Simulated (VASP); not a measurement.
Input of a VASP 6.6.1 run:

File INCAR:

```
ALGO = Normal
EDIFF = 1E-6
ENCUT = 600
GGA = CA
GGA_COMPAT = False
ISIF = 2
ISMEAR = 0
LASPH = True
LCHARG = True
LELF = True
LREAL = False
LVHAR = True
LWAVE = False
NBANDS = 21
NELM = 120
PREC = Accurate
SIGMA = 0.05
```

File KPOINTS:

```
k-points
0
Gamma
  12 12 4
```

POSCAR

```
AlGaN2
1.0
    3.1191305032      0.0000298160     -0.0000072730
   -1.5595394301      2.7012313009      0.0000221716
   -0.0000117791      0.0000346628      5.0525216189
Al Ga N
1 1 2
Direct
   -0.0000018966      0.0000055168      0.9995079961
    0.6666583193      0.3333560851      0.4971630481
    0.6666685907      0.3333169224      0.1128799677
    0.0000083200     -0.0000118577      0.6268489982
```

Potentials or basis: VASP PAW LDA potentials, release 64 (Al, Ga_d, N).

Launch:

```bash
$ cat potpaw_LDA.64/Al/POTCAR potpaw_LDA.64/Ga_d/POTCAR potpaw_LDA.64/N/POTCAR > POTCAR
$ mpirun -np 1 vasp_std > vasp.out
```

Q: Predict the pressure.

A: 0.9 GPa.

Q: Estimate the largest force.

A: 0.026 eV/Å.

Forces in eV/Å, atoms in the order of the input:
```
Al   0.001 -0.001 -0.004
Ga   0.001 -0.001  0.002
N   -0.001  0.001 -0.025
N   -0.001  0.001  0.026
```

Timing: the LDA single point behind this (4 atoms in its input) needed 5.6 min (wall time) on one MPI rank of virtual AMD Turin. The host was shared with other jobs.
